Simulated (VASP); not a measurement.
## CoO: single point with PBE+U

CoO:

```
Co O
1.0
     0.00000    2.13550    2.13550
     2.13550    0.00000    2.13550
     2.13550    2.13550    0.00000
Co O
1 1
Direct
  0.00000 0.00000 0.00000
  0.50000 0.50000 0.50000
```

* Program: VASP 6.6.1
* Task: single point
* Functional: PBE
* Potentials or basis: VASP PAW PBE potentials, release 64 (Co, O)
* Cutoff: 600 eV
* k mesh: 14 × 14 × 14
* Occupations: gaussian, width 0.15 eV
* Spin: collinear spin, ferromagnetic start
* Starting moments: [2.79, 0.28] μB
* Hubbard terms: Co d U = 3.32 eV

```json
{
 "Pressure": "-3.1 GPa",
 "Band gap on the k mesh": "zero (filled and empty bands overlap)",
 "Net moment": "3.00 μB per cell",
 "Site moments": "Co +2.73; O +0.25 μB",
 "Valence electrons inside the program's atomic spheres": "Co 7.79; O 4.99"
}
```

Levels at points of the mesh, in eV from the Fermi level:
Spin up:
| k point | band 5 | band 6 | band 7 | band 8 | band 9 | band 10 | band 11 | band 12 | band 13 | band 14 |
| --- | --- | --- | --- | --- | --- | --- | --- | --- | --- | --- |
| (0.00, 0.00, 0.00) | -4.13 | -4.13 | -2.35 | -2.35 | -2.35 | 1.56 | 17.43 | 17.71 | 17.71 | 17.71 |
| (0.50, 0.00, 0.00) | -3.51 | -3.51 | -2.61 | -0.15 | -0.15 | 5.64 | 9.85 | 13.92 | 13.92 | 20.29 |
| (0.50, 0.50, 0.00) | -3.70 | -3.58 | -3.58 | -3.23 | -3.23 | 6.31 | 10.44 | 11.41 | 16.25 | 16.25 |
Spin down:
| k point | band 3 | band 4 | band 5 | band 6 | band 7 | band 8 | band 9 | band 10 |
| --- | --- | --- | --- | --- | --- | --- | --- | --- |
| (0.00, 0.00, 0.00) | -1.87 | -1.87 | -1.10 | -1.10 | -1.10 | 1.80 | 1.80 | 2.08 |
| (0.50, 0.00, 0.00) | -3.67 | -3.67 | -0.09 | -0.09 | 0.21 | 4.15 | 4.15 | 5.90 |
| (0.50, 0.50, 0.00) | -3.12 | -3.12 | -2.15 | 0.06 | 0.06 | 2.29 | 2.67 | 7.26 |

Eigenvalues of the final occupation matrices:
| site | spin | trace | eigenvalues |
| --- | --- | --- | --- |
| site 1 d | 1 | 4.92 | 0.97 0.97 0.97 1.01 1.01 |
| site 1 d | 2 | 2.23 | 0.13 0.13 0.66 0.66 0.66 |

Run time: 73 s on 1 thread of Intel(R) Xeon(R) Processor (Emerald Rapids), with other jobs on the host, peak memory 0.2 GiB.

Caveat: the cell stands under tension; a cell with one magnetic atom can't hold antiferromagnetic order, which such compounds often take. The state reached can hang on the start; a lower one may exist.
